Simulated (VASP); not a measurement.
Write the native input for VASP 6.6.1 that does the following.

- Task: electric field gradients
- Functional: LDA
- Potentials or basis: VASP PAW LDA potentials, release 64 (Rh_pv)
- Cutoff: 400 eV
- k mesh: 16 × 16 × 16
- Occupations: fermi-dirac, width 0.03 eV
- Spin: no spin polarisation
- Dipole correction: no
- Further INCAR settings: ALGO = Normal; EDIFF = 1e-08; NBANDS = 14

The structure of Rh lies in POSCAR:

```
Rh
1.0
    0.0000000000      1.9015500000      1.9205655000
    1.9015500000      0.0000000000      1.9205655000
    1.9015500000      1.9015500000      0.0000000000
Rh
1
Direct
    0.0000000000      0.0000000000      0.0000000000
```

This cell differs from its parent crystal: zz strain of +1 %.

The input as run:

INCAR

```
ALGO = Normal ; EDIFF = 1E-8
ENCUT = 400 ; GGA = CA
GGA_COMPAT = False ; ISIF = 2
ISMEAR = -1 ; LASPH = True
LCHARG = False ; LEFG = True
LREAL = False ; LWAVE = False
NBANDS = 14 ; NELM = 120
PREC = Accurate ; SIGMA = 0.03
```

KPOINTS

```
k-points
0
Gamma
  16 16 16
```

Potentials or basis: VASP PAW LDA potentials, release 64 (Rh_pv).

Command:

```console
$ cat potpaw_LDA.64/Rh_pv/POTCAR > POTCAR
$ mpirun -np 1 vasp_std > vasp.out
```

It gave:

- Pressure: -14.1 GPa
- Band gap on the k mesh: zero (an odd number of electrons rules out a gap without spin polarisation)
- Largest electric field gradient by atom: Rh +0.8 V/Å²

Caveat: the cell differs from its parent crystal (zz strain of +1 %); the cell stands under tension; without QUAD_EFG the Cq values of the log hold for a quadrupole moment of 1 mb, not for the nuclei.

Run time: 42 s on 1 thread of Intel Xeon 8481C, on a shared host, peak memory 0.15 GiB.
